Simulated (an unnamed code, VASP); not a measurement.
Hg in VASP and in the unnamed code

Contents of INCAR:

```
SYSTEM = Hg
ALGO = Fast
EDIFF = 1E-6
ENCUT = 520
GGA = PE
ISIF = 2
ISMEAR = 0
LASPH = .TRUE.
LCHARG = .FALSE.
LREAL = .FALSE.
LWAVE = .FALSE.
NBANDS = 19
NELM = 100
PREC = Accurate
SIGMA = 0.05
```

KPOINTS

```
k-points
0
G
  12 12 12
  0 0 0
```

Contents of POSCAR:

```
Hg
1.0
   -2.9297541400      2.9297541400      1.5725525500
    2.9297541400     -2.9297541400      1.5725525500
    2.9297541400      2.9297541400     -1.5725525500
Hg
2
Direct
    0.7500000000      0.2500000000      0.5000000000
    0.0000000000      0.0000000000      0.0000000000
```

Input for the unnamed code:

```yaml
crystal:
  lattice:
    - [-2.92975414, 2.92975414, 1.57255255]
    - [2.92975414, -2.92975414, 1.57255255]
    - [2.92975414, 2.92975414, -1.57255255]
  atoms:
    - { symbol: Hg, position: [0.75, 0.25, 0.5] }
    - { symbol: Hg, position: [0.0, 0.0, 0.0] }
basis:
  ecutwfc: 420
  fft_grid_basis: typed
kpoints:
  mp_grid: { grid: [12, 12, 12] }
hamiltonian:
  xc: pbe
scf:
  occupations: { method: gaussian, width: 0.05 }
output:
  forces: true
  stress: true
  eigenvalues: true
  bader: true
  write_density: true
  volumetric_format: npy
  elf: true
```

Alike in both runs: task single point; functional PBE; k mesh 12 × 12 × 12; occupations gaussian, width 0.05 eV; no spin polarisation.

|  | VASP | unnamed code |
| --- | --- | --- |
| version | VASP 6.6.1 | unnamed code |
| potentials or method | VASP PAW PBE potentials, release 64 (Hg) | scalar-relativistic, plane waves, PAW |
| plane-wave cutoff (eV) | 520 | 420 |
| valence electrons in the cell | 24 | 40 |

|  | VASP | unnamed code | unnamed code less VASP |
| --- | --- | --- | --- |
| gap on the k mesh at the Fermi level (eV) | none | none | - |
| pressure (GPa) | 1.5 | 1.3 | -0.25 |
| traceless stress, the component that is largest in VASP (GPa) | -0.28 | -0.25 | +0.026 |

A gap of «none» marks a metal or a gap that the smearing closes. VASP's potentials hold 24 valence electrons a cell and the unnamed code's 40, so a difference there can come from the potentials and not from the codes.

Spin-orbit coupling is off throughout.

Cost of the runs:

- unnamed code: 21 s of wall time on 1 thread of an Arm Neoverse V1, started by `dft run input.yaml --threads 1 --pin off --max-ram 2560MiB --backend cpu --events-out ev --progress --plain --runs-dir out`.

Each time is that of a single run on a shared host, so it is rough. A run may also have computed things that aren't shown. The unnamed code was a development build.
